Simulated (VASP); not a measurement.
# Si2Br3 (P6/mmm) in VASP: further runs, part 2 of 2

VASP 6.6.1. The steps go on from the part before.

## Step 3: Single point, PBE

This run uses another cell than the first one, of 35.78 Å³/atom.

INCAR

```
SYSTEM = Si2Br3
PREC = Accurate
ENCUT = 520
EDIFF = 1E-6
ISMEAR = 0
SIGMA = 0.1
LREAL = .False.
LASPH = .True.
NELM = 100
ALGO = Normal
ISIF = 2
LWAVE = .False.
LCHARG = .False.
GGA = PE
NBANDS = 22
```

KPOINTS

```
Automatic mesh
0
Gamma
  6 6 10
  0 0 0
```

POSCAR

```
Si2Br3
1.0
    7.6104369544      0.0000000000      0.0000000000
   -3.8052184772      6.5908317364      0.0000000000
    0.0000000000      0.0000000000      3.5668634704
Si Br
2 3
Direct
    0.3333333333      0.6666666667      0.5000000000
    0.6666666667      0.3333333333      0.5000000000
    0.5000000000      0.0000000000      0.0000000000
    0.0000000000      0.5000000000      0.0000000000
    0.5000000000      0.5000000000      0.0000000000
```

Potentials or basis: VASP PAW PBE potentials, release 64 (Si, Br).

Run with:

```bash
> cat potpaw_PBE.64/Si/POTCAR potpaw_PBE.64/Br/POTCAR > POTCAR
> mpirun -np 1 vasp_std > vasp.out
```

Wall time 2.1 min (1 thread of Intel Xeon Platinum 8488C (Sapphire Rapids), shared host); peak memory 0.36 GiB.

The run converged. Its results:

| Item | Value |
| --- | --- |
| Free energy | -15.1304 eV |
| Pressure | 0.0 GPa |
| Band gap on the k mesh | zero (an odd number of electrons rules out a gap without spin polarisation) |

Levels at points of the mesh, in eV from the Fermi level:
```csv
k point,band 10,band 11,band 12,band 13,band 14,band 15,band 16,band 17,band 18,band 19
"(0.00, 0.00, 0.00)",-3.79,-3.22,-3.02,-3.02,-0.64,-0.06,-0.06,1.11,2.50,3.27
"(0.50, 0.00, 0.00)",-3.47,-3.43,-3.36,-3.02,-1.97,0.57,1.92,1.92,1.93,2.82
"(0.00, 0.00, 0.50)",-4.47,-3.22,-3.22,-2.84,-1.45,-1.19,-0.50,-0.50,2.98,2.98
"(0.50, 0.00, 0.50)",-4.13,-3.80,-3.53,-3.34,-3.02,-0.28,0.78,1.50,1.54,2.24
```

Caveat: an odd number of electrons without spin polarisation forces a metal; a magnetic or distorted state may lie lower.

## Step 4: Relaxation of cell and atoms, PBE

This run uses another cell than the first one, of 35.25 Å³/atom.

INCAR

```
ALGO = Normal ; EDIFF = 1E-6
EDIFFG = -0.04 ; ENCUT = 600
GGA = PE ; IBRION = 2
ISIF = 3 ; ISMEAR = 0
LASPH = True ; LCHARG = False
LREAL = False ; LWAVE = False
NELM = 100 ; NSW = 90
PREC = Accurate ; SIGMA = 0.1
```

KPOINTS

```
k-points
0
Gamma
  3 3 6
```

Changes to POSCAR since step 3:

```diff
@@ -2,5 +2,5 @@
 1.0
-    7.6104369544      0.0000000000      0.0000000000
-   -3.8052184772      6.5908317364      0.0000000000
-    0.0000000000      0.0000000000      3.5668634704
+    7.4725797146      0.0000000000      0.0000000000
+   -3.7362898573      6.4714438647      0.0000000000
+    0.0000000000      0.0000000000      3.6451308465
 Si Br
```

Potentials or basis: VASP PAW PBE potentials, release 64 (Si, Br).

Run with:

```bash
> cat potpaw_PBE.64/Si/POTCAR potpaw_PBE.64/Br/POTCAR > POTCAR
> mpirun -np 1 vasp_std > vasp.out
```

OUTCAR:

```text
EDIFF = 1E-6
   EDIFFG = -0.04
   ENCUT = 600
   GGA = PE
   IBRION = 2
   ISIF = 3
   ISMEAR = 0
   LASPH = True
   LREAL = False
   NELM = 100
   NSW = 90
   PREC = Accurate

 ion  position               nearest neighbor table
   1  0.333  0.667  0.500-   4 2.82   4 2.82   3 2.82   3 2.82   5 2.82   5 2.82
   2  0.667  0.333  0.500-   4 2.82   4 2.82   3 2.82   3 2.82   5 2.82   5 2.82
   3  0.500  0.000  0.000-   1 2.82   2 2.82   1 2.82   2 2.82
   4  0.000  0.500  0.000-   1 2.82   2 2.82   1 2.82   2 2.82
   5  0.500  0.500  0.000-   1 2.82   2 2.82   1 2.82   2 2.82

  LATTYP: Found a hexagonal cell.
 ALAT       =     7.4725797146
 C/A-ratio  =     0.4878008647

  Lattice vectors:

 A1 = (   7.4725797146,   0.0000000000,   0.0000000000)
[... 179 lines left out ...]
  -------------------------------------------------------------------------------------
  Total        0.5661262      0.5661262     -0.7038903      0.0000000      0.0000000      0.0000000
  in kB        5.1456345      5.1456345     -6.3978002      0.0000000      0.0000000      0.0000000
  external PRESSURE =       1.2978229 kB  Pullay stress =       0.0000000 kB
[... 65 lines left out ...]
--------------------------------------- Ionic step        3  -------------------------------------------

 number of electron      28.9999997 magnetization

 Free energy of the ion-electron system (eV)
  ---------------------------------------------------
  ext. energy  EPLUGINS =         0.00000000
  ---------------------------------------------------
  free energy    TOTEN  =       -15.18004530 eV

  energy without entropy =      -15.17422489  energy(sigma->0) =      -15.17713509

 E-fermi :   2.1002     XC(G=0):  -7.0696

 val. band max:        1.8799788161   @ k =   0.0000   0.0000   0.0000
 cond. band min:       2.1310497907   @ k =   0.3333  -0.0000   0.5000
 fundamental gap:      0.2510709746
 Fermi energy:         2.1002482890

 k-point     1 :       0.0000    0.0000    0.0000
  band No.  band energies     occupation
      1     -14.8493      2.00000
      2     -14.3086      2.00000
      3     -14.3086      2.00000
      4      -7.8191      2.00000
      5      -4.5894      2.00000
      6      -3.6843      2.00000
[... 273 lines left out ...]
  FREE ENERGIE OF THE ION-ELECTRON SYSTEM (eV)
  ---------------------------------------------------
  free  energy   TOTEN  =       -15.1800453001 eV

  energy  without entropy=      -15.1742248872  energy(sigma->0) =      -15.17713509

 reached required accuracy - stopping structural energy minimisation
```

Run time: 1.7 min. Hardware: 1 thread of Intel Xeon Platinum 8488C (Sapphire Rapids), shared host; peak memory 0.34 GiB.

What came out:

* Free energy: -15.1800 eV
* Relaxed volume: 35.75 Å³/atom
* Relaxed cell: a = 7.616 Å, b = 7.616 Å, c = 3.558 Å, α = 90.00°, β = 90.00°, γ = 120.00°
* Space group after relaxing (to 0.1 Å): P6/mmm (No. 191)
* Energy gained by relaxing: 4.4 meV/atom
* Ionic steps: 3
* Pressure after relaxing: 0.1 GPa
* Band gap on the k mesh: zero (an odd number of electrons rules out a gap without spin polarisation)

The path:
| step | energy change (eV) | largest force (eV/Å) | pressure (GPa) | volume (Å³) |
| --- | --- | --- | --- | --- |
| 1 | 0.0000 | 0.0000 | 0.13 | 176.27 |
| 2 | -0.0092 | 0.0000 | 0.10 | 176.99 |
| 3 | -0.0222 | 0.0000 | 0.08 | 178.73 |

Final structure:
```
Si Br
1.0
     7.61551    0.00000    0.00000
    -3.80775    6.59522    0.00000
     0.00000    0.00000    3.55845
Si Br
2 3
Direct
  0.33333 0.66667 0.50000
  0.66667 0.33333 0.50000
  0.50000 0.00000 0.00000
  0.00000 0.50000 0.00000
  0.50000 0.50000 0.00000
```

Levels at points of the mesh, in eV from the Fermi level:
```csv
k point,band 12,band 13,band 14,band 15,band 16,band 17
"(0.00, 0.00, 0.00)",-3.17,-3.17,-0.77,-0.22,-0.22,0.98
"(0.00, 0.00, 0.50)",-3.39,-3.01,-1.62,-1.36,-0.66,-0.66
```

Caveat: an odd number of electrons without spin polarisation forces a metal; a magnetic or distorted state may lie lower.

## Step 5: Relaxation of cell and atoms, PBE

This run uses another cell than the first one, of 35.61 Å³/atom.

INCAR

```
SYSTEM = Si2Br3
PREC = Accurate
ENCUT = 600
EDIFF = 1E-6
ISMEAR = 0
SIGMA = 0.1
LREAL = .False.
LASPH = .True.
NELM = 60
ALGO = Normal
ISIF = 3
LWAVE = .False.
LCHARG = .False.
GGA = PE
IBRION = 2
NSW = 100
EDIFFG = -0.01
```

KPOINTS

```
Automatic mesh
0
Gamma
  6 6 10
  0 0 0
```

Changes to POSCAR since step 4:

```diff
@@ -2,5 +2,5 @@
 1.0
-    7.4725797146      0.0000000000      0.0000000000
-   -3.7362898573      6.4714438647      0.0000000000
-    0.0000000000      0.0000000000      3.6451308465
+    7.5821557576      0.0000000000      0.0000000000
+   -3.7910778788      6.5663395015      0.0000000000
+    0.0000000000      0.0000000000      3.5757524725
 Si Br
```

Run with:

```bash
> cat potpaw_PBE.64/Si/POTCAR potpaw_PBE.64/Br/POTCAR > POTCAR
> mpirun -np 1 vasp_std > vasp.out
```

Run time: 8 min. Hardware: 1 thread of Intel Xeon Platinum 8488C (Sapphire Rapids), shared host; peak memory 0.45 GiB.

It converged, with:

```yaml
Free_energy: -15.1304 eV
Relaxed_volume: 35.86 Å³/atom
Relaxed_cell: a = 7.619 Å, b = 7.619 Å, c = 3.567 Å, α = 90.00°, β = 90.00°, γ = 120.00°
Space_group_after_relaxing_to_0.1_Å: P6/mmm (No. 191)
Energy_gained_by_relaxing: 0.2 meV/atom
Ionic_steps: 4
Pressure_after_relaxing: 0.0 GPa
Band_gap_on_the_k_mesh: zero (an odd number of electrons rules out a gap without spin polarisation)
```

The path:
| step | energy change (eV) | largest force (eV/Å) | pressure (GPa) | volume (Å³) |
| --- | --- | --- | --- | --- |
| 1 | 0.0000 | 0.0000 | 0.11 | 178.03 |
| 2 | -0.0006 | 0.0000 | 0.04 | 178.67 |
| 3 | -0.0008 | 0.0000 | -0.05 | 179.44 |
| 4 | -0.0010 | 0.0000 | -0.02 | 179.32 |

Final structure:
```
Si Br
1.0
     7.61873    0.00000    0.00000
    -3.80936    6.59801    0.00000
     0.00000    0.00000    3.56727
Si Br
2 3
Direct
  0.33333 0.66667 0.50000
  0.66667 0.33333 0.50000
  0.50000 0.00000 0.00000
  0.00000 0.50000 0.00000
  0.50000 0.50000 0.00000
```

Levels at points of the mesh, in eV from the Fermi level:
| k point | band 12 | band 13 | band 14 | band 15 | band 16 | band 17 |
| --- | --- | --- | --- | --- | --- | --- |
| (0.00, 0.00, 0.00) | -3.01 | -3.01 | -0.64 | -0.06 | -0.06 | 1.11 |
| (0.50, 0.00, 0.00) | -3.35 | -3.01 | -1.98 | 0.57 | 1.91 | 1.92 |
| (0.00, 0.00, 0.50) | -3.22 | -2.84 | -1.46 | -1.19 | -0.50 | -0.50 |
| (0.50, 0.00, 0.50) | -3.52 | -3.34 | -3.01 | -0.28 | 0.77 | 1.49 |

Caveat: an odd number of electrons without spin polarisation forces a metal; a magnetic or distorted state may lie lower.

## Step 6: Summary

| task | cell | k mesh | cutoff (eV) | gap on the mesh (eV) | pressure (GPa) | relaxed volume (Å³/atom) |
| --- | --- | --- | --- | --- | --- | --- |
| relaxation of cell and atoms | relaxed from a = 7.294, b = 7.294, c = 3.773 Å, angles 90.0, 90.0, 120.0°, 5 atoms | 3 × 3 × 4 | 600 | none | 0.0 | 35.21 |
| single point | a = 7.610, b = 7.610, c = 3.567 Å, angles 90.0, 90.0, 120.0°, 5 atoms | 6 × 6 × 10 | 520 | none | 0.0 | - |
| relaxation of cell and atoms | relaxed from a = 7.473, b = 7.473, c = 3.645 Å, angles 90.0, 90.0, 120.0°, 5 atoms | 3 × 3 × 6 | 600 | none | 0.1 | 35.75 |
| relaxation of cell and atoms | relaxed from a = 7.582, b = 7.582, c = 3.576 Å, angles 90.0, 90.0, 120.0°, 5 atoms | 6 × 6 × 10 | 600 | none | 0.0 | 35.86 |

Alike in all rows: level PBE; potentials or basis VASP PAW PBE potentials, release 64 (Si, Br); no spin polarisation; smearing gaussian 0.1 eV.

Caveats: some runs use coarse meshes; an odd number of electrons without spin polarisation forces a metal; a magnetic or distorted state may lie lower.

Total energies depend on the potentials used, so only differences within one code and one set of settings carry meaning.

The gap in the log of VASP goes by the Fermi energy; the results here count the filled bands.